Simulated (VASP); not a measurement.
# Na (P2_1/m) in VASP: single point with PBEsol

Aim: the single point of Na with PBEsol.

Everything below comes from runs of VASP 6.6.1. Logs are shortened: lines on timing, memory, paths and dates and some standing lists are left out, and cuts for length are marked.

### 1 The cell of the first run

It takes space group P2_1/m (No. 11, monoclinic). The conventional cell has a = 3.388 Å, b = 6.776 Å, c = 3.388 Å, α = 90.00°, β = 90.00°, γ = 90.00°. Na (site symmetry m) has 10 Na at 3.39 to 4.46 Å within 4.5 Å.

### 2 Single point, PBEsol (atoms displaced along a vibrational mode)

Contents of INCAR:

```
PREC = Accurate
ENCUT = 520
EDIFF = 1E-6
ISMEAR = 0
SIGMA = 0.15
LREAL = F
LASPH = T
NELM = 100
ALGO = Fast
ISIF = 2
LWAVE = F
LCHARG = T
GGA = PS
LELF = T
LVHAR = T
NBANDS = 14
```

Contents of KPOINTS:

```
Automatic mesh
0
Gamma
  18 18 10
```

Contents of POSCAR:

```
Na
1.0
    3.3879506904      0.0000000000      0.0000000000
    0.0000000000      3.3879506904      0.0000000000
    0.0000000000      0.0000000000      6.7759013807
Na
2
Direct
   -0.0807266358     -0.0861548961      0.0000000000
    0.0807266358      0.0861548961      0.5000000000
```

Potentials or basis: VASP PAW PBE potentials, release 64 (Na_pv).

On the command line:

```sh
$ cat potpaw_PBE.64/Na_pv/POTCAR > POTCAR
$ mpirun -np 1 vasp_std > vasp.out
```

OUTCAR:

```text
PREC = Accurate
   ENCUT = 520
   EDIFF = 1E-6
   ISMEAR = 0
   LREAL = F
   LASPH = T
   NELM = 100
   ISIF = 2
   GGA = PS

 ion  position               nearest neighbor table
   1  0.919  0.914  0.000-
   2  0.081  0.086  0.500-

  LATTYP: Found a simple tetragonal cell.
 ALAT       =     3.3879506904
 C/A-ratio  =     2.0000000000

  Lattice vectors:

 A1 = (   3.3879506904,   0.0000000000,   0.0000000000)
 A2 = (   0.0000000000,   3.3879506904,   0.0000000000)
 A3 = (   0.0000000000,   0.0000000000,   6.7759013807)

Analysis of symmetry for initial positions (statically):
=====================================================================
 Subroutine PRICEL returns:
 Original cell was already a primitive cell.

 Routine SETGRP: Setting up the symmetry group for a
 simple tetragonal supercell.

 Subroutine GETGRP returns: Found  4 space group operations
 (whereof  2 operations were pure point group operations)
 out of a pool of 16 trial point group operations.

The static configuration has the point symmetry C_1h.
 The point group associated with its full space group is C_2h.

Analysis of symmetry for dynamics (positions and initial velocities):
=====================================================================
 Subroutine PRICEL returns:
 Original cell was already a primitive cell.

 Routine SETGRP: Setting up the symmetry group for a
 simple tetragonal supercell.

 Subroutine GETGRP returns: Found  4 space group operations
 (whereof  2 operations were pure point group operations)
 out of a pool of 16 trial point group operations.

The dynamic configuration has the point symmetry C_1h.
 The point group associated with its full space group is C_2h.

 Subroutine INISYM returns: Found  4 space group operations
 (whereof  2 operations are pure point group operations),
 and found     1 'primitive' translations

----------------------------------------------------------------------------------------

                                     Primitive cell

  volume of cell :      77.7752

  direct lattice vectors                    reciprocal lattice vectors
     3.387950690  0.000000000  0.000000000     0.295163682  0.000000000  0.000000000
     0.000000000  3.387950690  0.000000000     0.000000000  0.295163682  0.000000000
     0.000000000  0.000000000  6.775901381     0.000000000  0.000000000  0.147581841

  length of vectors
     3.387950690  3.387950690  6.775901381     0.295163682  0.295163682  0.147581841

  position of ions in fractional coordinates (direct lattice)
[... 91 lines left out ...]
   NUPDOWN=      -1.0000    fix difference up-down
   EMIN   =  10.00;   EMAX   =-10.00  energy-range for DOS
   EFERMI =   0.00;   METHOD = LEGACY
   ISMEAR =     0;   SIGMA  =   0.15  broadening in eV -4-tet -1-fermi 0-gaus
   EFERMI_NEDOS =   21; number of points for ismear=-14 and -15
   IALGO  =     68    algorithm
   IMIX   =      4    mixing-type and parameters
     AMIX     =   0.40;   BMIX     =  1.00
     AMIX_MAG =   1.60;   BMIX_MAG =  1.00
  volume/ion in A,a.u.               =      38.89       262.43
  Fermi-wavevector in a.u.,A,eV,Ry     =   0.924351  1.746771 11.625164  0.854425
  Thomas-Fermi vector in A             =   2.050088
   LORBIT       =      0    0 simple, 1 ext, 2 COOP (PROOUT), +10 PAW based schemes
   GGA     = PS    functional components
   LHFCALC =     F    Hartree Fock is set to
   AEXX    =    0.0000 exact exchange contribution
   IVDW    =     0    specifies the selected vdW correction
   LEPSILON=     F    determine dielectric tensor
   LRPA    =     F    only Hartree local field effects (RPA)
 non-spin polarized calculation
 RMM-DIIS sequential band-by-band and
 Gauss-broadening in eV      SIGMA  =   0.15
  energy-cutoff  :      520.00
  volume of cell :       77.78
 maximum number of plane-waves:      2120
 NGX is ok and might be reduce to    28

 number of electron      13.9999985 magnetization

 Free energy of the ion-electron system (eV)
  ---------------------------------------------------
  ext. energy  EPLUGINS =         0.00000000
  ---------------------------------------------------
  free energy    TOTEN  =        -2.60024135 eV

  energy without entropy =       -2.58946719  energy(sigma->0) =       -2.59485427

 E-fermi :   0.1933     XC(G=0):  -6.3715

 val. band max:        0.1814471639   @ k =   0.3889   0.1667   0.5000
 cond. band min:       0.1941487815   @ k =   0.1111   0.1667  -0.1000
 fundamental gap:      0.0127016175
 Fermi energy:         0.1933254260

 k-point     1 :       0.0000    0.0000    0.0000
  band No.  band energies     occupation
      1     -24.8169      2.00000
      2     -24.7786      2.00000
      3     -24.7785      2.00000
      4     -24.7782      2.00000
      5     -24.7776      2.00000
      6     -24.7759      2.00000
      7      -2.9981      2.00000
      8       0.2142      0.84418
      9       0.3825      0.07455
     10       8.6114      0.00000
     11       8.6829      0.00000
     12       9.2382      0.00000
     13       9.8096      0.00000
     14      10.0360      0.00000
[... 377 lines left out ...]
      1     -24.8158      2.00000
      2     -24.7844      2.00000
      3     -24.7823      2.00000
      4     -24.7796      2.00000
      5     -24.7777      2.00000
      6     -24.7776      2.00000
      7      -2.7893      2.00000
      8       0.4023      0.04881
      9       0.5908      0.00018
     10       6.9272      0.00000
     11       8.0990      0.00000
     12       9.3415      0.00000
     13       9.9470      0.00000
     14      10.0849      0.00000

 [... further k-points ...]

------------------------ aborting loop because EDIFF is reached ----------------------------------------

  FORCE on cell =-STRESS in cart. coord.  units (eV):
  Direction    XX          YY          ZZ          XY          YZ          ZX
  --------------------------------------------------------------------------------------
  -------------------------------------------------------------------------------------
  Total        0.0467861      0.0586551     -0.2777465      0.0157055      0.0000000      0.0000000
  in kB        0.9637991      1.2083000     -5.7216062      0.3235345      0.0000000      0.0000000
  external PRESSURE =      -1.1831690 kB  Pullay stress =       0.0000000 kB

 VOLUME and BASIS-vectors are now :
 -----------------------------------------------------------------------------
  energy-cutoff  :      520.00
  volume of cell :       77.78
      direct lattice vectors                 reciprocal lattice vectors
     3.387950690  0.000000000  0.000000000     0.295163682  0.000000000  0.000000000
     0.000000000  3.387950690  0.000000000     0.000000000  0.295163682  0.000000000
     0.000000000  0.000000000  6.775901381     0.000000000  0.000000000  0.147581841

 POSITION                                       TOTAL-FORCE (eV/Angst)
 -----------------------------------------------------------------------------------
      3.11445      3.09606      0.00000        -0.057157     -0.060621      0.000000
      0.27350      0.29189      3.38795         0.057157      0.060621      0.000000
 -----------------------------------------------------------------------------------
    total drift:                                0.000000     -0.000000     -0.000000

  FREE ENERGIE OF THE ION-ELECTRON SYSTEM (eV)
  ---------------------------------------------------
  free  energy   TOTEN  =        -2.6002413507 eV

  energy  without entropy=       -2.5894671921  energy(sigma->0) =       -2.59485427
```

OSZICAR:

```text
N       E                     dE             d eps       ncg     rms          rms(c)
DAV:   1     0.930442933484E+02    0.93044E+02   -0.65765E+03 27560   0.101E+03
DAV:   2     0.121298884670E+01   -0.91831E+02   -0.90754E+02 28794   0.269E+02
DAV:   3    -0.255420295298E+01   -0.37672E+01   -0.37634E+01 35526   0.619E+01
DAV:   4    -0.260683186931E+01   -0.52629E-01   -0.52627E-01 30330   0.785E+00
DAV:   5    -0.260805265698E+01   -0.12208E-02   -0.12208E-02 35802   0.124E+00    0.357E-01
RMM:   6    -0.260280099514E+01    0.52517E-02   -0.46846E-03 35106   0.892E-01    0.219E-01
RMM:   7    -0.260036843091E+01    0.24326E-02   -0.45030E-03 35569   0.758E-01    0.701E-02
RMM:   8    -0.260021554460E+01    0.15289E-03   -0.88409E-04 34536   0.537E-01    0.628E-03
RMM:   9    -0.260023682170E+01   -0.21277E-04   -0.20983E-04 40504   0.171E-01    0.609E-03
RMM:  10    -0.260023986697E+01   -0.30453E-05   -0.52475E-05 37970   0.131E-01    0.410E-03
RMM:  11    -0.260024129424E+01   -0.14273E-05   -0.19475E-05 36628   0.533E-02    0.274E-03
RMM:  12    -0.260024135071E+01   -0.56466E-07   -0.78043E-06 25592   0.499E-02
   1 F= -.26002414E+01 E0= -.25948543E+01  d E =-.107742E-01
```

stdout:

```text
POSCAR found type information on POSCAR Na
 POSCAR found :  1 types and       2 ions
 scaLAPACK will be used
 -----------------------------------------------------------------------------
|                                                                             |
|                                                                             |
|     You enforced a specific xc type in the INCAR file but a different       |
|     I HOPE YOU KNOW WHAT YOU ARE DOING!                                     |
|                                                                             |
 -----------------------------------------------------------------------------

 LDA part: xc-table for (Slater+PW92), standard interpolation
 POSCAR, INCAR and KPOINTS ok, starting setup
 FFT: planning ... GRIDC
 FFT: planning ... GRID_SOFT
 FFT: planning ... GRID
 WAVECAR not read
 entering main loop
```

Wall time 5.8 min (1 thread of Intel Xeon 6975P-C (Granite Rapids), shared host); peak memory 0.8 GiB.

Results:

* Free energy: -2.6002 eV
* Pressure: -0.1 GPa
* Largest force: 0.083 eV/Å
* Band gap on the k mesh: zero (bands 7 and 8 overlap by 6.06 eV)

Forces in eV/Å, atoms in the order of the input:
```
Na  -0.057 -0.061  0.000
Na   0.057  0.061  0.000
```

Stress tensor (GPa, compression positive):
```
 0.10  0.03  0.00
 0.03  0.12  0.00
 0.00  0.00 -0.57
```

Caveat: the cell differs from its parent crystal (atoms displaced along a vibrational mode); the PAW data sets were made with another functional, which shifts forces and pressure a little.
